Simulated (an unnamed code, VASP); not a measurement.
## GaN: VASP beside the unnamed code

File POSCAR:

```
GaN
1.0
    3.1004996690      0.0000000000      0.0000000000
   -1.5502498345      2.6851114777      0.0000000000
    0.0000000000      0.0000000000      5.2951500000
Ga N
2 2
Direct
    0.3333333333      0.6666666667      0.0000000000
    0.6666666667      0.3333333333      0.5000000000
    0.3333333333      0.6666666667      0.3750000000
    0.6666666667      0.3333333333      0.8750000000
```

File INCAR.step1:

```
SYSTEM = GaN
PREC     = Accurate       ! precision mode
ENCUT    = 520            ! plane-wave cutoff, eV
ISMEAR   = 0              ! smearing method
SIGMA    = 0.05           ! smearing width, eV
LREAL    = .FALSE.        ! projectors in reciprocal space
LASPH    = .TRUE.         ! aspherical terms in the spheres
NELM     = 80             ! most SCF steps
NBANDS   = 26             ! bands
GGA      = PE             ! functional
ALGO     = Normal         ! electronic algorithm
EDIFF    = 1E-4           ! SCF threshold, eV
LWAVE    = .TRUE.         ! write WAVECAR
LCHARG   = .FALSE.        ! write CHGCAR
```

INCAR.step2

```
SYSTEM = GaN
PREC     = Accurate       ! precision mode
ENCUT    = 520            ! plane-wave cutoff, eV
EDIFF    = 1E-7           ! SCF threshold, eV
ISMEAR   = 0              ! smearing method
SIGMA    = 0.05           ! smearing width, eV
LREAL    = .FALSE.        ! projectors in reciprocal space
LASPH    = .TRUE.         ! aspherical terms in the spheres
NELM     = 80             ! most SCF steps
ALGO     = Normal         ! electronic algorithm
ISIF     = 2              ! what is computed and relaxed
LWAVE    = .FALSE.        ! write WAVECAR
LCHARG   = .TRUE.         ! write CHGCAR
METAGGA  = R2SCAN         ! meta-GGA
LMIXTAU  = .TRUE.       
LELF     = .TRUE.         ! ELF
LVHAR    = .TRUE.       
NBANDS   = 26             ! bands
ISTART   = 1
```

File KPOINTS:

```
regular mesh
0
G
  12 12 6
  0 0 0
```

Input for the unnamed code:

```yaml
crystal:
  lattice:
    - [3.100499669, 0.0, 0.0]
    - [-1.5502498345, 2.6851114777, 0.0]
    - [0.0, 0.0, 5.29515]
  atoms:
    - { symbol: Ga, position: [0.3333333333, 0.6666666667, 0.0] }
    - { symbol: Ga, position: [0.6666666667, 0.3333333333, 0.5] }
    - { symbol: "N", position: [0.3333333333, 0.6666666667, 0.375] }
    - { symbol: "N", position: [0.6666666667, 0.3333333333, 0.875] }
basis:
  ecutwfc: 500
kpoints:
  mp_grid: { grid: [12, 12, 6] }
hamiltonian:
  xc: r2scan
scf:
  occupations: { method: gaussian, width: 0.05 }
output:
  forces: true
  stress: true
  eigenvalues: true
  write_density: true
  write_potential: true
  elf: true
  volumetric_format: npy
```

Change from the starting cell: strain -0.025 along x and y, +0.025 along z, atoms carried along.

Alike in both runs: task single point; functional r2SCAN; k mesh 12 × 12 × 6; occupations gaussian, width 0.05 eV; no spin polarisation.

```csv
,VASP,unnamed code
version,VASP 6.6.1,unnamed code
potentials or method,"VASP PAW PBE potentials, release 64 (Ga_d, N)","scalar-relativistic, plane waves, PAW"
plane-wave cutoff (eV),520,500
valence electrons in the cell,36,36
```

|  | VASP | unnamed code | unnamed code less VASP |
| --- | --- | --- | --- |
| gap on the k mesh at the Fermi level (eV) | 2.35 | 2.36 | +0.010 |
| least direct gap on the mesh (eV) | 2.35 | 2.36 | +0.010 |
| pressure (GPa) | 8.3 | 7.1 | -1.15 |
| traceless stress, the component that is largest in VASP (GPa) | -12.92 | -12.75 | +0.167 |
| rms of the force components (eV/Å) | 0.236 | 0.221 | -0.0153 |

VASP's potentials were made for PBE, not for r2SCAN. Atom by atom the forces differ by 0.015 eV/Å (rms over components). The functional is the same, so the differences come from potentials, cutoffs and numerics.

How long it took:

|  | VASP | unnamed code |
| --- | --- | --- |
| wall time | not given | 33 s |
| run on | 1 core | 1 thread |
| processor | Intel Xeon 6975P-C (Granite Rapids) | Intel Xeon at 2.5 GHz (Skylake/Cascade Lake) |
| launch command | `mpirun -np 1 vasp_std > vasp.out` | `dft run input.yaml --threads 1 --pin off --max-ram 2560MiB --backend cpu --events-out ev --progress --plain --runs-dir out` |

Each run was timed once on a shared host, so it is rough. A run may also have computed things that aren't shown. The unnamed code was a development build.
